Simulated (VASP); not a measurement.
Write the native input for VASP 6.6.1 that does the following.

```
Task                   : single point
Functional             : r2SCAN
Potentials or basis    : VASP PAW PBE potentials, release 64 (Al, N, Ga_d)
Cutoff                 : 660 eV
k mesh                 : 8 × 8 × 6
Occupations            : gaussian, width 0.01 eV
Spin                   : no spin polarisation
Dipole correction      : no
Further INCAR settings : ALGO = Normal; EDIFF = 1e-06; NBANDS = 21
```

Crystal: AlGaN2.

```
CELL_PARAMETERS angstrom
3.01112 0.00000 0.00000
0.00000 3.01112 0.00000
0.00000 0.00000 4.13723
ATOMIC_POSITIONS crystal
Al 0.00000 0.00000 0.00000
N 0.00000 0.00000 0.50000
N 0.50000 0.50000 0.00000
Ga 0.50000 0.50000 0.50000
```

This cell differs from its parent crystal: biaxial xy strain +3.0%.

One way to write it, as run:

POSCAR

```
AlGaN2
1.0
    3.0111187358      0.0000000000      0.0000000000
    0.0000000000      3.0111187358      0.0000000000
    0.0000000000      0.0000000000      4.1372293906
Al N Ga
1 2 1
Direct
    0.0000000000      0.0000000000      0.0000000000
    0.0000000000      0.0000000000      0.5000000000
    0.5000000000      0.5000000000      0.0000000000
    0.5000000000      0.5000000000      0.5000000000
```

INCAR.step1

```
PREC = Accurate
ENCUT = 660
ISMEAR = 0
SIGMA = 0.01
LREAL = F
LASPH = T
NELM = 120
NBANDS = 21
GGA = PE
ALGO = Normal
EDIFF = 1E-5
LWAVE = T
LCHARG = F
GGA_COMPAT = F
```

INCAR.step2

```
PREC = Accurate
ENCUT = 660
EDIFF = 1E-6
ISMEAR = 0
SIGMA = 0.01
LREAL = F
LASPH = T
NELM = 120
ALGO = Normal
ISIF = 2
LWAVE = F
LCHARG = T
METAGGA = R2SCAN
LMIXTAU = T
LELF = T
LVHAR = T
NBANDS = 21
ISTART = 1
GGA_COMPAT = F
```

KPOINTS

```
regular mesh
0
Gamma
  8 8 6
```

Potentials or basis: VASP PAW PBE potentials, release 64 (Al, N, Ga_d).

The run is started by

```sh
$ cat potpaw_PBE.64/Al/POTCAR potpaw_PBE.64/N/POTCAR potpaw_PBE.64/Ga_d/POTCAR > POTCAR
$ cp INCAR.step1 INCAR
$ mpirun -np 1 vasp_std > vasp.out
$ cp INCAR.step2 INCAR
$ mpirun -np 1 vasp_std > vasp.out
```

It gave:

| Property | Result |
| --- | --- |
| Pressure | -13.1 GPa |
| Band gap on the k mesh | 1.33 eV (least direct gap 2.15 eV) |

Caveat: the cell differs from its parent crystal (biaxial xy strain +3.0%); the cell stands under tension; the PAW data sets were made with another functional, which shifts forces and pressure a little.

It took 3.5 min on 1 thread of Intel Xeon 8481C (shared host), peak memory 0.22 GiB.
